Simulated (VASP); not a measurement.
Here is a VASP 6.6.1 calculation.

File INCAR:

```
SYSTEM = Ni
PREC     = Accurate       ! precision mode
ENCUT    = 520            ! plane-wave cutoff, eV
EDIFF    = 1E-6           ! SCF threshold, eV
ISMEAR   = -1             ! smearing method
SIGMA    = 0.05           ! smearing width, eV
LREAL    = .False.        ! projectors in reciprocal space
LASPH    = .True.         ! aspherical terms in the spheres
NELM     = 150            ! most SCF steps
ALGO     = Normal         ! electronic algorithm
ISIF     = 2              ! what is computed and relaxed
LWAVE    = .False.        ! write WAVECAR
LCHARG   = .False.        ! write CHGCAR
ISPIN    = 2              ! spin polarisation
MAGMOM   = 0.663 0.663    ! initial moments
LORBIT   = 11             ! projections on sites
LMAXMIX  = 4              ! l up to which the mixer works
GGA      = PS             ! functional
NBANDS   = 21             ! bands
```

File KPOINTS:

```
Automatic mesh
0
Gamma
  24 24 13
  0 0 0
```

Contents of POSCAR:

```
Ni
1.0
    2.4475504510      0.0000000000      0.0000000000
   -1.2237752255      2.1196408676      0.0000000000
    0.0000000000      0.0000000000      4.0143868579
Ni
2
Direct
    0.3333333333      0.6666666667      0.2500000000
    0.6666666667      0.3333333333      0.7500000000
```

Potentials or basis: VASP PAW PBE potentials, release 64 (Ni).

Launch:

```console
$ cat potpaw_PBE.64/Ni/POTCAR > POTCAR
$ mpirun -np 1 vasp_std > vasp.out
```

Estimate the net moment.

1.25 μB per cell.

Predict the site moments.

Ni +0.63 μB.

Stress tensor (GPa, compression positive):
```
-0.18  0.00  0.00
 0.00 -0.18  0.00
 0.00  0.00 -0.02
```

Caveat: the PAW data sets were made with another functional, which shifts forces and pressure a little.

Cost: the PBEsol single point behind this (2 atoms in its input) took 4.2 min of wall time on one MPI rank of Intel Xeon Platinum 8259CL (Skylake/Cascade Lake). The host was shared, so the time is rough.
